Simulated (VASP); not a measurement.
# CdSe (P6_3mc) in VASP: a series of runs, part 2 of 2

VASP 6.6.1.

**4. Single point, r2SCAN (atoms moved along the polar distortion)**

POSCAR

```
CdSe
1.0
    4.3021423044      0.0000000000      0.0000000000
   -2.1510711522      3.7257645263      0.0000000000
    0.0000000000      0.0000000000      7.0214577968
Cd Se
2 2
Direct
    0.3333333333      0.6666666667     -0.0185055728
    0.6666666667      0.3333333333      0.4814944272
    0.3333333333      0.6666666667      0.3945055728
    0.6666666667      0.3333333333      0.8945055728
```

INCAR.step1

```
SYSTEM = CdSe
PREC = Accurate ; ENCUT = 520
ISMEAR = 0 ; SIGMA = 0.01
LREAL = .False. ; LASPH = .True.
NELM = 60 ; NBANDS = 26
GGA = PE ; ALGO = Normal
EDIFF = 1E-4 ; LWAVE = .True.
LCHARG = .False.
```

INCAR.step2

```
SYSTEM = CdSe
PREC = Accurate ; ENCUT = 520
EDIFF = 1E-7 ; ISMEAR = 0
SIGMA = 0.01 ; LREAL = .False.
LASPH = .True. ; NELM = 60
ALGO = Normal ; ISIF = 2
LWAVE = .False. ; LCHARG = .False.
METAGGA = R2SCAN ; LMIXTAU = .True.
NBANDS = 26 ; ISTART = 1
```

KPOINTS

```
regular mesh
0
Gamma
  9 9 6
  0 0 0
```

Potentials or basis: VASP PAW PBE potentials, release 64 (Cd, Se).

Run with:

```sh
> cat potpaw_PBE.64/Cd/POTCAR potpaw_PBE.64/Se/POTCAR > POTCAR
> cp INCAR.step1 INCAR
> mpirun -np 1 vasp_std > vasp.out
> cp INCAR.step2 INCAR
> mpirun -np 1 vasp_std > vasp.out
```

OUTCAR:

```text
SYSTEM = CdSe
   PREC = Accurate
   ENCUT = 520
   EDIFF = 1E-7
   ISMEAR = 0
   LREAL = .False.
   LASPH = .True.
   NELM = 60
   ISIF = 2
   METAGGA = R2SCAN
   ISTART = 1

 ion  position               nearest neighbor table
   1  0.333  0.667  0.981-   4 2.56   4 2.56   4 2.56   3 2.90
   2  0.667  0.333  0.481-   3 2.56   3 2.56   3 2.56   4 2.90
   3  0.333  0.667  0.395-   2 2.56   2 2.56   2 2.56   1 2.90
   4  0.667  0.333  0.895-   1 2.56   1 2.56   1 2.56   2 2.90

  LATTYP: Found a hexagonal cell.
 ALAT       =     4.3021423044
 C/A-ratio  =     1.6320840409

  Lattice vectors:

 A1 = (   4.3021423044,   0.0000000000,   0.0000000000)
 A2 = (  -2.1510711522,   3.7257645263,   0.0000000000)
 A3 = (   0.0000000000,   0.0000000000,   7.0214577968)

Analysis of symmetry for initial positions (statically):
=====================================================================
 Subroutine PRICEL returns:
 Original cell was already a primitive cell.

 Routine SETGRP: Setting up the symmetry group for a
 hexagonal supercell.

 Subroutine GETGRP returns: Found 12 space group operations
 (whereof  6 operations were pure point group operations)
 out of a pool of 24 trial point group operations.

The static configuration has the point symmetry C_3v.
 The point group associated with its full space group is C_6v.

Analysis of symmetry for dynamics (positions and initial velocities):
=====================================================================
 Subroutine PRICEL returns:
 Original cell was already a primitive cell.

 Routine SETGRP: Setting up the symmetry group for a
 hexagonal supercell.

 Subroutine GETGRP returns: Found 12 space group operations
 (whereof  6 operations were pure point group operations)
 out of a pool of 24 trial point group operations.

The dynamic configuration has the point symmetry C_3v.
 The point group associated with its full space group is C_6v.

 Subroutine INISYM returns: Found 12 space group operations
 (whereof  6 operations are pure point group operations),
 and found     1 'primitive' translations

----------------------------------------------------------------------------------------

                                     Primitive cell

  volume of cell :     112.5453

  direct lattice vectors                    reciprocal lattice vectors
     4.302142304  0.000000000  0.000000000     0.232442334  0.134200644  0.000000000
    -2.151071152  3.725764526  0.000000000     0.000000000  0.268401289  0.000000000
     0.000000000  0.000000000  7.021457797     0.000000000  0.000000000  0.142420567

  length of vectors
     4.302142304  4.302142304  7.021457797     0.268401289  0.268401289  0.142420567

  position of ions in fractional coordinates (direct lattice)
     0.333333333  0.666666667  0.981494427
     0.666666667  0.333333333  0.481494427
     0.333333333  0.666666667  0.394505573
     0.666666667  0.333333333  0.894505573

  ion indices of the primitive-cell ions
   primitive index   ion index
                 1           1
                 2           2
                 3           3
                 4           4

----------------------------------------------------------------------------------------

 KPOINTS: regular mesh

Automatic generation of k-mesh.
 Grid dimensions read from file:
 generate k-points for:    9    9    6

 Generating k-lattice:

  Cartesian coordinates                     Fractional coordinates (reciprocal lattice)
     0.025826926  0.014911183  0.000000000     0.111111111 -0.000000000  0.000000000
     0.000000000  0.029822365  0.000000000     0.000000000  0.111111111  0.000000000
     0.000000000  0.000000000  0.023736761     0.000000000  0.000000000  0.166666667

  Length of vectors
     0.029822365  0.029822365  0.023736761

  Shift w.r.t. Gamma in fractional coordinates (k-lattice)
     0.000000000  0.000000000  0.000000000

 Subroutine IBZKPT returns following result:
 ===========================================

 Found     48 irreducible k-points:

 Following reciprocal coordinates:
            Coordinates               Weight
  0.000000  0.000000  0.000000      1.000000
  0.111111 -0.000000  0.000000      6.000000
  0.222222 -0.000000  0.000000      6.000000
  0.333333 -0.000000  0.000000      6.000000
  0.444444 -0.000000  0.000000      6.000000
  0.111111  0.111111  0.000000      6.000000
[... 16 lines left out ...]
  0.333333  0.222222  0.166667     24.000000
  0.333333  0.333333  0.166667      4.000000
 [... further k-points ...]
   k-points           NKPTS =     48   k-points in BZ     NKDIM =     48   number of bands    NBANDS=     26
   number of dos      NEDOS =    301   number of ions     NIONS =      4
   total plane-waves  NPLWV =  55296
   dimension x,y,z NGX =    32 NGY =   32 NGZ =   54
   dimension x,y,z NGXF=    64 NGYF=   64 NGZF=  108
   ions per type =               2   2
   NGX,Y,Z   is equivalent  to a cutoff of  12.37, 12.37, 12.79 a.u.
   NGXF,Y,Z  is equivalent  to a cutoff of  24.73, 24.73, 25.57 a.u.
 SYSTEM =  CdSe
   PREC   = accura    normal or accurate (medium, high low for compatibility)
   ISTART =      1    job   : 0-new  1-cont  2-samecut
   ICHARG =      0    charge: 1-file 2-atom 10-const
   ISPIN  =      1    spin polarized calculation?
   LNONCOLLINEAR =      F non collinear calculations
   LSORBIT =      F    spin-orbit coupling
   LASPH  =      T    aspherical Exc in radial PAW
   ENCUT  =  520.0 eV  38.22 Ry    6.18 a.u.   8.00  8.00 13.06*2*pi/ulx,y,z
   NELM   =     60;   NELMIN=  2; NELMDL=  0     # of ELM steps
   EDIFF  = 0.1E-06   stopping-criterion for ELM
   LREAL  =      F    real-space projection
   EDIFFG = 0.1E-05   stopping-criterion for IOM
   NSW    =      0    number of steps for IOM
   IBRION =     -1    ionic relax: 0-MD 1-quasi-New 2-CG
   NFREE  =      0    steps in history (QN), initial steepest desc. (CG)
   ISIF   =      2    stress and relaxation
   ISYM   =      2    0-nonsym 1-usesym 2-fastsym
   POTIM  = 0.5000    time-step for ionic-motion
   TEBEG  =    0.0;   TEEND  =   0.0 temperature during run
   PSTRESS=    0.0 pullay stress
   NELECT =      36.0000    total number of electrons
   NUPDOWN=      -1.0000    fix difference up-down
   EMIN   =  10.00;   EMAX   =-10.00  energy-range for DOS
   EFERMI =   0.00;   METHOD = LEGACY
   ISMEAR =     0;   SIGMA  =   0.01  broadening in eV -4-tet -1-fermi 0-gaus
   EFERMI_NEDOS =   21; number of points for ismear=-14 and -15
   IALGO  =     38    algorithm
   IMIX   =      4    mixing-type and parameters
     AMIX     =   0.40;   BMIX     =  1.00
     AMIX_MAG =   1.60;   BMIX_MAG =  1.00
  volume/ion in A,a.u.               =      28.14       189.87
  Fermi-wavevector in a.u.,A,eV,Ry     =   1.119609  2.115755 17.055244  1.253525
  Thomas-Fermi vector in A             =   2.256250
   LORBIT       =      0    0 simple, 1 ext, 2 COOP (PROOUT), +10 PAW based schemes
   METAGGA = R2SCAN    functional components
   LHFCALC =     F    Hartree Fock is set to
   AEXX    =    0.0000 exact exchange contribution
   IVDW    =     0    specifies the selected vdW correction
   LEPSILON=     F    determine dielectric tensor
   LRPA    =     F    only Hartree local field effects (RPA)
 non-spin polarized calculation
 Gauss-broadening in eV      SIGMA  =   0.01
  energy-cutoff  :      520.00
  volume of cell :      112.55
 maximum number of plane-waves:      3048
 NGX is ok and might be reduce to    32
   NGX = 15   NGY = 15   NGZ = 27

 number of electron      35.9999998 magnetization

 Free energy of the ion-electron system (eV)
  ---------------------------------------------------
  ext. energy  EPLUGINS =         0.00000000
  ---------------------------------------------------
  free energy    TOTEN  =       -71.58204828 eV

  energy without entropy =      -71.58204828  energy(sigma->0) =      -71.58204828

 E-fermi :   0.6474     XC(G=0):  -9.4112

 val. band max:        0.6003554582   @ k =   0.0000   0.0000   0.0000
 cond. band min:       1.8880006403   @ k =   0.0000   0.0000   0.0000
 fundamental gap:      1.2876451821
 Fermi energy:         0.6473939525

 k-point     1 :       0.0000    0.0000    0.0000
  band No.  band energies     occupation
      1     -12.4436      2.00000
      2     -12.0992      2.00000
      3      -7.6555      2.00000
      4      -7.6555      2.00000
      5      -7.6252      2.00000
      6      -7.6252      2.00000
[... 18 lines left out ...]
     25       8.0311      0.00000
     26       8.8071      0.00000
[... 644 lines left out ...]
      4      -7.3718      2.00000
      5      -7.3399      2.00000
      6      -7.3399      2.00000
[... 18 lines left out ...]
     25       9.6240      0.00000
     26       9.6240      0.00000

 [... further k-points ...]
[... 5 lines left out ...]
  --------------------------------------------------------------------------------------
  -------------------------------------------------------------------------------------
  Total        3.4193037      3.4193037     -1.0270716      0.0000000      0.0000000      0.0000000
  in kB       48.6766623     48.6766623    -14.6212274      0.0000000      0.0000000      0.0000000
  external PRESSURE =      27.5773657 kB  Pullay stress =       0.0000000 kB

 VOLUME and BASIS-vectors are now :
 -----------------------------------------------------------------------------
  energy-cutoff  :      520.00
  volume of cell :      112.55
      direct lattice vectors                 reciprocal lattice vectors
     4.302142304  0.000000000  0.000000000     0.232442334  0.134200644  0.000000000
    -2.151071152  3.725764526  0.000000000     0.000000000  0.268401289  0.000000000
     0.000000000  0.000000000  7.021457797     0.000000000  0.000000000  0.142420567

 POSITION                                       TOTAL-FORCE (eV/Angst)
 -----------------------------------------------------------------------------------
     -0.00000      2.48384      6.89152        -0.000000      0.000000      0.719603
      2.15107      1.24192      3.38079         0.000000     -0.000000      0.719603
     -0.00000      2.48384      2.77000         0.000000      0.000000     -0.719603
      2.15107      1.24192      6.28073         0.000000      0.000000     -0.719603
 -----------------------------------------------------------------------------------
    total drift:                               -0.000000      0.000000     -0.002074

  FREE ENERGIE OF THE ION-ELECTRON SYSTEM (eV)
  ---------------------------------------------------
  free  energy   TOTEN  =       -71.5820482808 eV

  energy  without entropy=      -71.5820482808  energy(sigma->0) =      -71.58204828
```

Run time: 6.3 min. Hardware: 1 thread of Intel Xeon 6975P-C (Granite Rapids), shared host; peak memory 0.31 GiB.

Results:

```
Free energy            : -71.5820 eV
Pressure               : 2.8 GPa
Largest force          : 0.720 eV/Å
Band gap on the k mesh : 1.29 eV
```

Forces in eV/Å, atoms in the order of the input:
```
Cd   0.000  0.000  0.720
Cd   0.000  0.000  0.720
Se   0.000  0.000 -0.720
Se   0.000  0.000 -0.720
```

Caveat: the cell differs from its parent crystal (atoms moved along the polar distortion); the stress differs along the axes, from -1 to 5 GPa; the PAW data sets were made with another functional, which shifts forces and pressure a little.

**5. Summary**

| cell | gap on the mesh (eV) | pressure (GPa) | largest force (eV/Å) |
| --- | --- | --- | --- |
| as given, atomic positions A | 1.15 | 1.7 | - |
| as given, atomic positions B | 1.21 | 2.0 | 0.49 |
| as given, atomic positions C | 1.29 | 2.8 | 0.72 |

Alike in all rows: task single point; level r2SCAN; potentials or basis VASP PAW PBE potentials, release 64 (Cd, Se); no spin polarisation; k mesh 9 × 9 × 6; cutoff (eV) 520; smearing gaussian 0.01 eV.

Caveats: the PAW data sets were made with another functional, which shifts forces and pressure a little; the stress differs along the axes, from -1 to 5 GPa (at least some runs).

Absolute energies hang on the potentials; compare differences alone.
